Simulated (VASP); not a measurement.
# SrTiO3 (Pm-3m) in VASP: a series of runs

SrTiO3 is run at these levels: PBEsol; tasks: single point.

All numbers are computed with VASP 6.6.1; they aren't measurements. Logs are shortened: lines on timing, memory, paths and dates and some standing lists are left out, and cuts for length are marked.

## 1. The cell of the first run

It takes space group Pm-3m (No. 221, cubic). The conventional cell has a = 3.913 Å, b = 3.913 Å, c = 3.913 Å, α = 90.00°, β = 90.00°, γ = 90.00°. Within 3.6 Å of Sr (site symmetry m-3m) lie 12 O at 2.77 Å and 8 Ti at 3.39 Å. Ti (site symmetry m-3m) has 6 O at 1.96 Å within 2.6 Å. O (site symmetry 4/mmm) has 2 Ti at 1.96 Å within 2.6 Å.

## 2. Single point, PBEsol

Contents of INCAR:

```
ALGO = Normal
EDIFF = 1E-6
ENCUT = 600
GGA = PS
GGA_COMPAT = F
ISIF = 2
ISMEAR = 0
LASPH = T
LCHARG = F
LREAL = F
LWAVE = F
NBANDS = 28
NELM = 120
PREC = Accurate
SIGMA = 0.1
```

Contents of KPOINTS:

```
k-points
0
Gamma
  6 6 6
```

Contents of POSCAR:

```
SrTiO3
1.0
    3.9127013100      0.0000000000      0.0000000000
    0.0000000000      3.9127013100      0.0000000000
    0.0000000000      0.0000000000      3.9127013100
Sr Ti O
1 1 3
Direct
    0.0000000000      0.0000000000      0.0000000000
    0.5000000000      0.5000000000      0.5000000000
    0.5000000000      0.5000000000      0.0000000000
    0.5000000000      0.0000000000      0.5000000000
    0.0000000000      0.5000000000      0.5000000000
```

Potentials or basis: VASP PAW PBE potentials, release 64 (Sr_sv, Ti_sv, O).

Started as:

```console
$ cat potpaw_PBE.64/Sr_sv/POTCAR potpaw_PBE.64/Ti_sv/POTCAR potpaw_PBE.64/O/POTCAR > POTCAR
$ mpirun -np 1 vasp_std > vasp.out
```

OUTCAR:

```text
EDIFF = 1E-6
   ENCUT = 600
   GGA = PS
   ISIF = 2
   ISMEAR = 0
   LASPH = T
   LREAL = F
   NELM = 120
   PREC = Accurate

 ion  position               nearest neighbor table
   1  0.000  0.000  0.000-   3 2.77   4 2.77   5 2.77   4 2.77   5 2.77   3 2.77   5 2.77   5 2.77
                             3 2.77   4 2.77   4 2.77   3 2.77   2 3.39   2 3.39   2 3.39   2 3.39
   2  0.500  0.500  0.500-   3 1.96   4 1.96   5 1.96   3 1.96   4 1.96   5 1.96   1 3.39   1 3.39
                             1 3.39   1 3.39   1 3.39   1 3.39   1 3.39   1 3.39
   3  0.500  0.500  0.000-   2 1.96   2 1.96   1 2.77   1 2.77   1 2.77   1 2.77
   4  0.500  0.000  0.500-   2 1.96   2 1.96   1 2.77   1 2.77   1 2.77   1 2.77
   5  0.000  0.500  0.500-   2 1.96   2 1.96   1 2.77   1 2.77   1 2.77   1 2.77

  LATTYP: Found a simple cubic cell.
 ALAT       =     3.9127013100

  Lattice vectors:

 A1 = (   3.9127013100,   0.0000000000,   0.0000000000)
 A2 = (   0.0000000000,   3.9127013100,   0.0000000000)
 A3 = (   0.0000000000,   0.0000000000,   3.9127013100)

Analysis of symmetry for initial positions (statically):
=====================================================================
 Subroutine PRICEL returns:
 Original cell was already a primitive cell.

 Routine SETGRP: Setting up the symmetry group for a
 simple cubic supercell.

 Subroutine GETGRP returns: Found 48 space group operations
 (whereof 48 operations were pure point group operations)
 out of a pool of 48 trial point group operations.

The static configuration has the point symmetry O_h .

Analysis of symmetry for dynamics (positions and initial velocities):
=====================================================================
 Subroutine PRICEL returns:
 Original cell was already a primitive cell.

 Routine SETGRP: Setting up the symmetry group for a
 simple cubic supercell.

 Subroutine GETGRP returns: Found 48 space group operations
 (whereof 48 operations were pure point group operations)
 out of a pool of 48 trial point group operations.

The dynamic configuration has the point symmetry O_h .

 Subroutine INISYM returns: Found 48 space group operations
 (whereof 48 operations are pure point group operations),
 and found     1 'primitive' translations

----------------------------------------------------------------------------------------
[... 93 lines left out ...]
   NELM   =    120;   NELMIN=  2; NELMDL= -5     # of ELM steps
   EDIFF  = 0.1E-05   stopping-criterion for ELM
   LREAL  =      F    real-space projection
   EDIFFG = 0.1E-04   stopping-criterion for IOM
   NSW    =      0    number of steps for IOM
   IBRION =     -1    ionic relax: 0-MD 1-quasi-New 2-CG
   NFREE  =      0    steps in history (QN), initial steepest desc. (CG)
   ISIF   =      2    stress and relaxation
   ISYM   =      2    0-nonsym 1-usesym 2-fastsym
   POTIM  = 0.5000    time-step for ionic-motion
   TEBEG  =    0.0;   TEEND  =   0.0 temperature during run
   PSTRESS=    0.0 pullay stress
   NELECT =      40.0000    total number of electrons
   NUPDOWN=      -1.0000    fix difference up-down
   EMIN   =  10.00;   EMAX   =-10.00  energy-range for DOS
   EFERMI =   0.00;   METHOD = LEGACY
   ISMEAR =     0;   SIGMA  =   0.10  broadening in eV -4-tet -1-fermi 0-gaus
   EFERMI_NEDOS =   21; number of points for ismear=-14 and -15
   IALGO  =     38    algorithm
   IMIX   =      4    mixing-type and parameters
     AMIX     =   0.40;   BMIX     =  1.00
     AMIX_MAG =   1.60;   BMIX_MAG =  1.00
  volume/ion in A,a.u.               =      11.98        80.85
  Fermi-wavevector in a.u.,A,eV,Ry     =   1.430929  2.704064 27.858721  2.047558
  Thomas-Fermi vector in A             =   2.550721
   LORBIT       =      0    0 simple, 1 ext, 2 COOP (PROOUT), +10 PAW based schemes
   GGA     = PS    functional components
   LHFCALC =     F    Hartree Fock is set to
   AEXX    =    0.0000 exact exchange contribution
   IVDW    =     0    specifies the selected vdW correction
   LEPSILON=     F    determine dielectric tensor
   LRPA    =     F    only Hartree local field effects (RPA)
 non-spin polarized calculation
 Gauss-broadening in eV      SIGMA  =   0.10
  energy-cutoff  :      600.00
  volume of cell :       59.90
 maximum number of plane-waves:      2016
 NGX is ok and might be reduce to    32

 number of electron      39.9999977 magnetization

 Free energy of the ion-electron system (eV)
  ---------------------------------------------------
  ext. energy  EPLUGINS =         0.00000000
  ---------------------------------------------------
  free energy    TOTEN  =       -42.01691591 eV

  energy without entropy =      -42.01691591  energy(sigma->0) =      -42.01691591

 E-fermi :   4.5065     XC(G=0): -11.5080

 val. band max:        3.9758491389   @ k =   0.5000   0.5000   0.5000
 cond. band min:       5.7668495573   @ k =   0.0000   0.0000   0.0000
 fundamental gap:      1.7910004184
 Fermi energy:         4.5064601857

 k-point     1 :       0.0000    0.0000    0.0000
  band No.  band energies     occupation
      1     -52.2500      2.00000
      2     -28.6860      2.00000
      3     -28.6080      2.00000
      4     -28.6080      2.00000
      5     -28.6080      2.00000
      6     -13.3621      2.00000
[... 609 lines left out ...]
     27      12.3329      0.00000
     28      12.3329      0.00000

------------------------ aborting loop because EDIFF is reached ----------------------------------------

  FORCE on cell =-STRESS in cart. coord.  units (eV):
  Direction    XX          YY          ZZ          XY          YZ          ZX
  --------------------------------------------------------------------------------------
  -------------------------------------------------------------------------------------
  Total       -0.9342258     -0.9342258     -0.9342258     -0.0000000      0.0000000     -0.0000000
  in kB      -24.9880500    -24.9880500    -24.9880500     -0.0000000      0.0000000     -0.0000000
  external PRESSURE =     -24.9880500 kB  Pullay stress =       0.0000000 kB

 VOLUME and BASIS-vectors are now :
 -----------------------------------------------------------------------------
  energy-cutoff  :      600.00
  volume of cell :       59.90
      direct lattice vectors                 reciprocal lattice vectors
     3.912701310  0.000000000  0.000000000     0.255577904  0.000000000  0.000000000
     0.000000000  3.912701310  0.000000000     0.000000000  0.255577904  0.000000000
     0.000000000  0.000000000  3.912701310     0.000000000  0.000000000  0.255577904

 POSITION                                       TOTAL-FORCE (eV/Angst)
 -----------------------------------------------------------------------------------
      0.00000      0.00000      0.00000         0.000000      0.000000      0.000000
      1.95635      1.95635      1.95635         0.000000      0.000000      0.000000
      1.95635      1.95635      0.00000         0.000000      0.000000      0.000000
      1.95635      0.00000      1.95635         0.000000      0.000000      0.000000
      0.00000      1.95635      1.95635         0.000000      0.000000      0.000000
 -----------------------------------------------------------------------------------
    total drift:                                0.000000     -0.000000     -0.000000

  FREE ENERGIE OF THE ION-ELECTRON SYSTEM (eV)
  ---------------------------------------------------
  free  energy   TOTEN  =       -42.0169159084 eV

  energy  without entropy=      -42.0169159084  energy(sigma->0) =      -42.01691591
```

OSZICAR:

```text
N       E                     dE             d eps       ncg     rms          rms(c)
DAV:   1     0.451562518843E+03    0.45156E+03   -0.23429E+04  1120   0.177E+03
DAV:   2    -0.206305363166E+01   -0.45363E+03   -0.43265E+03  1272   0.458E+02
DAV:   3    -0.491743911507E+02   -0.47111E+02   -0.46603E+02  1544   0.140E+02
DAV:   4    -0.516084343804E+02   -0.24340E+01   -0.24283E+01  1632   0.273E+01
DAV:   5    -0.516796590567E+02   -0.71225E-01   -0.71209E-01  1564   0.410E+00    0.266E+01
DAV:   6    -0.421538465389E+02    0.95258E+01   -0.48504E+01  1564   0.631E+01    0.151E+01
DAV:   7    -0.421215992685E+02    0.32247E-01   -0.71122E+00  1468   0.199E+01    0.111E+01
DAV:   8    -0.421342032677E+02   -0.12604E-01   -0.17183E+00  1336   0.137E+01    0.318E+00
DAV:   9    -0.420278851380E+02    0.10632E+00   -0.42175E-01  1348   0.649E+00    0.117E+00
DAV:  10    -0.420245803391E+02    0.33048E-02   -0.10227E-01  1384   0.209E+00    0.813E-01
DAV:  11    -0.420169247249E+02    0.76556E-02   -0.30621E-02  1660   0.173E+00    0.141E-01
DAV:  12    -0.420169111302E+02    0.13595E-04   -0.19489E-03  1272   0.483E-01    0.968E-02
DAV:  13    -0.420169290737E+02   -0.17943E-04   -0.57952E-04  1672   0.175E-01    0.571E-02
DAV:  14    -0.420169237700E+02    0.53037E-05   -0.42546E-05  1400   0.504E-02    0.303E-02
DAV:  15    -0.420169165968E+02    0.71733E-05   -0.14514E-05  1608   0.330E-02    0.147E-02
DAV:  16    -0.420169159460E+02    0.65078E-06   -0.12610E-05  1264   0.232E-02    0.235E-03
DAV:  17    -0.420169159084E+02    0.37601E-07   -0.88007E-07   696   0.799E-03
   1 F= -.42016916E+02 E0= -.42016916E+02  d E =-.534223E-15
```

stdout:

```text
POSCAR found type information on POSCAR SrTiO
 POSCAR found :  3 types and       5 ions
 scaLAPACK will be used
 -----------------------------------------------------------------------------
|                                                                             |
|                                                                             |
|     You enforced a specific xc type in the INCAR file but a different       |
|     I HOPE YOU KNOW WHAT YOU ARE DOING!                                     |
|                                                                             |
 -----------------------------------------------------------------------------

 LDA part: xc-table for (Slater+PW92), standard interpolation
 POSCAR, INCAR and KPOINTS ok, starting setup
 FFT: planning ... GRIDC
 FFT: planning ... GRID_SOFT
 FFT: planning ... GRID
 WAVECAR not read
 entering main loop
```

Wall time 56 s (1 thread of AMD EPYC 7R13 (Zen 3), shared host); peak memory 0.17 GiB.

Results:

* Free energy: -42.0169 eV
* Pressure: -2.5 GPa
* Band gap on the k mesh: 1.79 eV (least direct gap 2.15 eV)

Levels at points of the mesh, in eV from the valence-band top:
```
           k point  band 16  band 17  band 18  band 19  band 20  band 21  band 22  band 23  band 24  band 25
(0.00, 0.00, 0.00)    -1.18    -1.18    -0.36    -0.36    -0.36     1.79     1.79     1.79     4.29     4.29
(0.50, 0.00, 0.00)    -2.38    -2.38    -2.01    -0.74    -0.74     1.97     3.75     3.75     4.31     6.48
(0.50, 0.50, 0.00)    -2.89    -1.75    -1.59    -1.59    -0.09     3.75     3.75     4.20     5.26     7.82
(0.50, 0.50, 0.50)    -3.77    -3.77     0.00     0.00     0.00     4.43     4.43     4.43     6.84     6.84
```

Caveat: the PAW data sets were made with another functional, which shifts forces and pressure a little. A k mesh can miss the band edges.

## 3. Single point, PBEsol

This run uses another cell than the first one, of 11.78 Å³/atom.

Contents of INCAR:

```
SYSTEM = SrTiO3
ALGO = Normal
EDIFF = 1E-6
ENCUT = 600
GGA = PS
GGA_COMPAT = .FALSE.
ISIF = 2
ISMEAR = 0
LASPH = .TRUE.
LCHARG = .TRUE.
LELF = .TRUE.
LREAL = .FALSE.
LVHAR = .TRUE.
LWAVE = .FALSE.
NBANDS = 28
NELM = 120
PREC = Accurate
SIGMA = 0.02
```

Contents of KPOINTS:

```
k-points
0
G
  8 8 8
  0 0 0
```

Edit POSCAR of step 2 so:

```diff
@@ -2,5 +2,5 @@
 1.0
-    3.9127013100      0.0000000000      0.0000000000
-    0.0000000000      3.9127013100      0.0000000000
-    0.0000000000      0.0000000000      3.9127013100
+    3.8911252303      0.0000000000      0.0000000000
+    0.0000000000      3.8911252303      0.0000000000
+    0.0000000000      0.0000000000      3.8911252303
 Sr Ti O
```

Potentials or basis: VASP PAW PBE potentials, release 64 (Sr_sv, Ti_sv, O).

Started as:

```console
$ cat potpaw_PBE.64/Sr_sv/POTCAR potpaw_PBE.64/Ti_sv/POTCAR potpaw_PBE.64/O/POTCAR > POTCAR
$ mpirun -np 1 vasp_std > vasp.out
```

OUTCAR:

```text
SYSTEM = SrTiO3
   EDIFF = 1E-6
   ENCUT = 600
   GGA = PS
   ISIF = 2
   ISMEAR = 0
   LASPH = .TRUE.
   LREAL = .FALSE.
   NELM = 120
   PREC = Accurate

 ion  position               nearest neighbor table
   1  0.000  0.000  0.000-   3 2.75   4 2.75   5 2.75   4 2.75   5 2.75   3 2.75   5 2.75   5 2.75
                             3 2.75   4 2.75   4 2.75   3 2.75   2 3.37   2 3.37   2 3.37   2 3.37
   2  0.500  0.500  0.500-   3 1.95   4 1.95   5 1.95   3 1.95   4 1.95   5 1.95   1 3.37   1 3.37
                             1 3.37   1 3.37   1 3.37   1 3.37   1 3.37   1 3.37
   3  0.500  0.500  0.000-   2 1.95   2 1.95   1 2.75   1 2.75   1 2.75   1 2.75
   4  0.500  0.000  0.500-   2 1.95   2 1.95   1 2.75   1 2.75   1 2.75   1 2.75
   5  0.000  0.500  0.500-   2 1.95   2 1.95   1 2.75   1 2.75   1 2.75   1 2.75

  LATTYP: Found a simple cubic cell.
 ALAT       =     3.8911252303

  Lattice vectors:

 A1 = (   3.8911252303,   0.0000000000,   0.0000000000)
 A2 = (   0.0000000000,   3.8911252303,   0.0000000000)
 A3 = (   0.0000000000,   0.0000000000,   3.8911252303)

Analysis of symmetry for initial positions (statically):
=====================================================================
 Subroutine PRICEL returns:
 Original cell was already a primitive cell.

 Routine SETGRP: Setting up the symmetry group for a
 simple cubic supercell.

 Subroutine GETGRP returns: Found 48 space group operations
 (whereof 48 operations were pure point group operations)
 out of a pool of 48 trial point group operations.

The static configuration has the point symmetry O_h .

Analysis of symmetry for dynamics (positions and initial velocities):
=====================================================================
 Subroutine PRICEL returns:
 Original cell was already a primitive cell.

 Routine SETGRP: Setting up the symmetry group for a
 simple cubic supercell.

 Subroutine GETGRP returns: Found 48 space group operations
[... 129 lines left out ...]
     AMIX_MAG =   1.60;   BMIX_MAG =  1.00
  volume/ion in A,a.u.               =      11.78        79.52
  Fermi-wavevector in a.u.,A,eV,Ry     =   1.438864  2.719058 28.168528  2.070328
  Thomas-Fermi vector in A             =   2.557783
   LORBIT       =      0    0 simple, 1 ext, 2 COOP (PROOUT), +10 PAW based schemes
   GGA     = PS    functional components
   LHFCALC =     F    Hartree Fock is set to
   AEXX    =    0.0000 exact exchange contribution
   IVDW    =     0    specifies the selected vdW correction
   LEPSILON=     F    determine dielectric tensor
   LRPA    =     F    only Hartree local field effects (RPA)
 non-spin polarized calculation
 Gauss-broadening in eV      SIGMA  =   0.02
  energy-cutoff  :      600.00
  volume of cell :       58.91
 maximum number of plane-waves:      1996
 NGX is ok and might be reduce to    32

 number of electron      39.9999983 magnetization

 Free energy of the ion-electron system (eV)
  ---------------------------------------------------
  ext. energy  EPLUGINS =         0.00000000
  ---------------------------------------------------
  free energy    TOTEN  =       -42.02153554 eV

  energy without entropy =      -42.02153554  energy(sigma->0) =      -42.02153554

 E-fermi :   4.2912     XC(G=0): -11.5965

 val. band max:        4.1121014610   @ k =   0.5000   0.5000   0.5000
 cond. band min:       5.9327623504   @ k =   0.0000   0.0000   0.0000
 fundamental gap:      1.8206608895
 Fermi energy:         4.2912215217

 k-point     1 :       0.0000    0.0000    0.0000
  band No.  band energies     occupation
      1     -52.0439      2.00000
      2     -28.5002      2.00000
      3     -28.4135      2.00000
      4     -28.4135      2.00000
      5     -28.4135      2.00000
      6     -13.2867      2.00000
[... 733 lines left out ...]
     27      12.3659      0.00000
     28      12.8754      0.00000

 [... further k-points ...]

------------------------ aborting loop because EDIFF is reached ----------------------------------------

  FORCE on cell =-STRESS in cart. coord.  units (eV):
  Direction    XX          YY          ZZ          XY          YZ          ZX
  --------------------------------------------------------------------------------------
  -------------------------------------------------------------------------------------
  Total        0.1847072      0.1847072      0.1847072      0.0000000      0.0000000      0.0000000
  in kB        5.0230642      5.0230642      5.0230642      0.0000000      0.0000000      0.0000000
  external PRESSURE =       5.0230642 kB  Pullay stress =       0.0000000 kB

 VOLUME and BASIS-vectors are now :
 -----------------------------------------------------------------------------
  energy-cutoff  :      600.00
  volume of cell :       58.91
      direct lattice vectors                 reciprocal lattice vectors
     3.891125230  0.000000000  0.000000000     0.256995070  0.000000000  0.000000000
     0.000000000  3.891125230  0.000000000     0.000000000  0.256995070  0.000000000
     0.000000000  0.000000000  3.891125230     0.000000000  0.000000000  0.256995070

 POSITION                                       TOTAL-FORCE (eV/Angst)
 -----------------------------------------------------------------------------------
      0.00000      0.00000      0.00000         0.000000      0.000000      0.000000
      1.94556      1.94556      1.94556         0.000000      0.000000      0.000000
      1.94556      1.94556      0.00000         0.000000      0.000000      0.000000
      1.94556      0.00000      1.94556         0.000000      0.000000      0.000000
      0.00000      1.94556      1.94556         0.000000      0.000000      0.000000
 -----------------------------------------------------------------------------------
    total drift:                                0.000000     -0.000000     -0.000000

  FREE ENERGIE OF THE ION-ELECTRON SYSTEM (eV)
  ---------------------------------------------------
  free  energy   TOTEN  =       -42.0215355389 eV

  energy  without entropy=      -42.0215355389  energy(sigma->0) =      -42.02153554
```

Run time: 84 s. Hardware: 1 thread of AMD EPYC 7R13 (Zen 3), shared host; peak memory 0.19 GiB.

Results:

```yaml
Free_energy: -42.0215 eV
Pressure: 0.5 GPa
Band_gap_on_the_k_mesh: 1.82 eV (least direct gap 2.17 eV)
```

Levels at points of the mesh, in eV from the valence-band top:
| k point | band 18 | band 19 | band 20 | band 21 | band 22 | band 23 |
| --- | --- | --- | --- | --- | --- | --- |
| (0.00, 0.00, 0.00) | -0.35 | -0.35 | -0.35 | 1.82 | 1.82 | 1.82 |
| (0.50, 0.00, 0.00) | -2.07 | -0.74 | -0.74 | 2.00 | 3.83 | 3.83 |
| (0.50, 0.50, 0.00) | -1.60 | -1.60 | -0.10 | 3.84 | 3.84 | 4.30 |
| (0.50, 0.50, 0.50) | 0.00 | 0.00 | 0.00 | 4.54 | 4.54 | 4.54 |

Caveat: the PAW data sets were made with another functional, which shifts forces and pressure a little. A k mesh can miss the band edges.
